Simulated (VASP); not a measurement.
Crystal: Zn.

```
Zn
1.0
     2.26817   -1.30849    0.00000
     2.26817    1.30849    0.00000
    -1.59172    0.00000    7.30041
Zn
3
Direct
  0.77802 0.77802 0.33450
  0.22198 0.22198 0.66550
  0.00000 0.00000 0.00000
```

Program: VASP 6.6.1. Alike in all runs: task single point; no spin polarisation; cell as given; k mesh 12 × 12 × 4; cutoff (eV) 520; smearing fermi-dirac 0.05 eV.

Problem. Order these runs on this cell by their pressure, lowest first.
A. level LDA; potentials or basis VASP PAW LDA potentials, release 64 (Zn)
B. level r2SCAN; potentials or basis VASP PAW PBE potentials, release 64 (Zn)
C. level PBE; potentials or basis VASP PAW PBE potentials, release 64 (Zn)

Solution. A (-4.8 GPa), B (0.3 GPa), C (4.4 GPa).

Caveats: the cell stands under pressure (at least some runs); the stress differs along the axes, from -2 to 4 GPa (at least some runs); the PAW data sets were made with another functional, which shifts forces and pressure a little (at least some runs); the stress differs along the axes, from -8 to -0 GPa (at least some runs).

Time and hardware: 3 timed runs behind this (inputs of 3 atoms) needed 66 s to 3.8 min of wall time each, on one MPI rank of various AMD EPYC and Intel Xeon processors. The hosts were shared with other jobs.
